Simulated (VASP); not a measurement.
Runs of VASP 6.6.1 on Lu. The structure is that of space group Im-3m (No. 229), or close to it. The cells are those of the table. This isn't the form of Lu at room conditions, which is hcp.

| cell | k mesh | gap on the mesh (eV) | pressure (GPa) |
| --- | --- | --- | --- |
| a = 3.420 Å, angles 109.5°, 1 atom | 13 × 13 × 13 | none | (b) |
| a = 3.235 Å, angles 109.5°, 1 atom | 13 × 13 × 13 | none | 7.4 |
| a = 3.506 Å, angles 109.5°, 1 atom | 13 × 13 × 13 | none | (a) |
| a = 3.330 Å, angles 109.5°, 1 atom | 13 × 13 × 13 | none | 2.2 |
| a = 3.376 Å, angles 109.5°, 1 atom | 19 × 19 × 19 | none | 0.2 |

Alike in all rows: task single point; level r2SCAN; potentials or basis VASP PAW PBE potentials, release 64 (Lu); no spin polarisation; cutoff (eV) 520; smearing fermi-dirac 0.1 eV.

Question: Estimate the missing entries.

Answer: (a) -4.2; (b) -1.3.

Caveats: the PAW data sets were made with another functional, which shifts forces and pressure a little; spin-orbit coupling is left out, which moves the levels of the heavy elements; the cell stands under pressure (at least some runs); the cell stands under tension (at least some runs).

A k mesh can miss the band edges, and the runs leave out spin-orbit coupling on Lu.

A gap of «none» marks levels without a gap at the run's occupations.

Time and hardware: 5 timed runs behind this (r2SCAN single point) needed 2.3 to 17 min of wall time each (median 6.2 min), on one MPI rank of Intel Xeon 8259CL. Launch command: `mpirun -np 1 vasp_std > vasp.out`. The hosts were shared with other jobs, which can slow a run.
